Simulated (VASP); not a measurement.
Wanted: the native input for a VASP 6.6.1 run.

| Quantity | Value |
| --- | --- |
| Task | single point |
| Functional | LDA |
| Potentials or basis | VASP PAW LDA potentials, release 64 (Ce) |
| Cutoff | 500 eV |
| k mesh | 10 × 10 × 10 |
| Occupations | fermi-dirac, width 0.1 eV |
| Spin | no spin polarisation |
| Dipole correction | no |
| Further INCAR settings | ALGO = Normal; EDIFF = 1e-06; NBANDS = 12 |

The structure of Ce lies in POSCAR:

```
Ce
1.0
    0.0000000000      2.5368525656      2.5368525656
    2.5368525656      0.0000000000      2.5368525656
    2.5368525656      2.5368525656      0.0000000000
Ce
1
Direct
    0.0000000000      0.0000000000      0.0000000000
```

One way to write it, as run:

INCAR

```
  ALGO = Normal
  EDIFF = 1E-6
  ENCUT = 500
  GGA_COMPAT = False
  ISIF = 2
  ISMEAR = -1
  LASPH = True
  LCHARG = True
  LELF = True
  LMAXMIX = 6
  LREAL = False
  LVHAR = True
  LWAVE = False
  NBANDS = 12
  NELM = 200
  PREC = Accurate
  SIGMA = 0.1
```

KPOINTS

```
k-points
0
Gamma
  10 10 10
```

Potentials or basis: VASP PAW LDA potentials, release 64 (Ce).

Command:

```bash
$ cat potpaw_LDA.64/Ce/POTCAR > POTCAR
$ mpirun -np 1 vasp_std > vasp.out
```

Results of the run:

The pressure is -8.8 GPa. The band gap on the k mesh is zero (bands 6 and 7 overlap by 0.37 eV).

Caveat: the cell stands under tension; spin-orbit coupling is left out, which moves the levels of the heavy elements; semilocal functionals describe open f shells poorly, which spoils levels, moments and volumes.

It took 28 s on 1 thread of Intel Xeon 8481C, with other jobs on the host, peak memory 0.16 GiB.
